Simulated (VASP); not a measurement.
Write the native input for VASP 6.6.1 that does the following.

* Task: relaxation of cell and atoms
* Functional: PBE
* Potentials or basis: VASP PAW PBE potentials, release 64 (Ag)
* Cutoff: 500 eV
* k mesh: 6 × 4 × 6
* Occupations: gaussian, width 0.1 eV
* Spin: no spin polarisation
* Dipole correction: no
* Second try: not_converged
* Further INCAR settings: ALGO = All; EDIFF = 1e-07; IBRION = 2; EDIFFG = -0.04; NSW = 90; ISIF = 3

The structure of Ag lies in POSCAR:

```
Ag
1.0
    4.3586106711      0.0000000000      0.0000000000
   -1.6408515688      4.0411547663      0.0000000000
   -1.6015715728      0.1052062019      3.4169468744
Ag
3
Direct
    0.9962265566      0.0466472039      0.9371875326
    0.8244681760      0.4338407429      0.0606655835
    0.2379581791      0.4796292031      0.5874389692
```

The cell was generated, and may not be a known phase.

These files were run (other wordings do the same):

INCAR

```
SYSTEM = Ag
ALGO     = All            ! electronic algorithm
EDIFF    = 1E-7           ! SCF threshold, eV
EDIFFG   = -0.04          ! ionic threshold
ENCUT    = 500            ! plane-wave cutoff, eV
GGA      = PE             ! functional
GGA_COMPAT= .False.      
IBRION   = 2              ! ionic algorithm
ISEARCH  = 1            
ISIF     = 3              ! what is computed and relaxed
ISMEAR   = 0              ! smearing method
KPAR     = 4            
LASPH    = .True.         ! aspherical terms in the spheres
LCHARG   = .False.        ! write CHGCAR
LREAL    = .False.        ! projectors in reciprocal space
LWAVE    = .False.        ! write WAVECAR
NELM     = 300            ! most SCF steps
NELMIN   = 4            
NSW      = 90             ! ionic steps
PREC     = Accurate       ! precision mode
SIGMA    = 0.1            ! smearing width, eV
```

KPOINTS

```
k-points
0
Gamma
  6 4 6
  0 0 0
```

Potentials or basis: VASP PAW PBE potentials, release 64 (Ag).

Run with:

```bash
$ cat potpaw_PBE.64/Ag/POTCAR > POTCAR
$ mpirun -np 4 vasp_std > vasp.out
```

It gave:

```yaml
Relaxed_volume: 18.42 Å³/atom
Relaxed_cell: a = 4.874 Å, b = 4.808 Å, c = 2.818 Å, α = 97.09°, β = 102.52°, γ = 117.50°
Space_group_after_relaxing_to_0.1_Å: Cm (No. 8)
Pressure_after_relaxing: 0.0 GPa
Largest_force_after_relaxing: 0.030 eV/Å
Band_gap_on_the_k_mesh: zero (an odd number of electrons rules out a gap without spin polarisation)
```

Caveat: the k points lie up to 0.39 Å⁻¹ apart in the final cell, too coarse for converged energies and pressures of a metal; a cell axis changed by over 15 % at a fixed basis, so the end point is rough.

It took 11 min on 4 MPI ranks on Intel(R) Xeon(R) 6975P-C (Granite Rapids), with other jobs on the host, peak memory 0.3 GiB a rank.
